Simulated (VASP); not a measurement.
WSe2: single point with PBE+D3(BJ)

Crystal: WSe2.

```
CELL_PARAMETERS angstrom
3.27902 0.00000 0.00000
-1.63951 2.83971 0.00000
0.00000 0.00000 12.78851
ATOMIC_POSITIONS crystal
W 0.33333 0.66667 0.25000
W 0.66667 0.33333 0.75000
Se 0.33333 0.66667 0.61829
Se 0.66667 0.33333 0.11829
Se 0.33333 0.66667 0.88171
Se 0.66667 0.33333 0.38171
```

```
Program                 : VASP 6.6.1
Task                    : single point
Functional              : PBE
Dispersion              : D3(BJ)
Potentials or basis     : VASP PAW PBE potentials, release 64 (W_sv, Se)
Cutoff                  : 400 eV
k mesh                  : 9 × 9 × 2
Occupations             : gaussian, width 0.02 eV
Spin                    : no spin polarisation
Dipole correction       : no
k mesh for the DOS      : 14 × 14 × 3
Occupations for the DOS : tetrahedron
Further INCAR settings  : ALGO = Normal; EDIFF = 1e-06
```

```yaml
Valence_electrons_inside_the_program's_atomic_spheres: W 11.97; Se 3.90
Dispersion_energy_per_atom: -0.475 eV
```

Levels at points of the mesh, in eV from the valence-band top:
| k point | band 22 | band 23 | band 24 | band 25 | band 26 | band 27 | band 28 | band 29 | band 30 | band 31 |
| --- | --- | --- | --- | --- | --- | --- | --- | --- | --- | --- |
| (0.00, 0.00, 0.00) | -1.46 | -1.46 | -1.20 | -0.96 | 0.00 | 2.63 | 2.64 | 2.68 | 2.69 | 2.69 |
| (0.50, 0.00, 0.00) | -2.45 | -1.49 | -1.38 | -1.31 | -1.06 | 2.15 | 2.20 | 2.27 | 2.69 | 2.91 |

Run time: 2.3 min on 1 thread of Intel Xeon 8481C, with other jobs on the host, peak memory 0.27 GiB.

Caveat: spin-orbit coupling is left out, which moves the levels of the heavy elements.
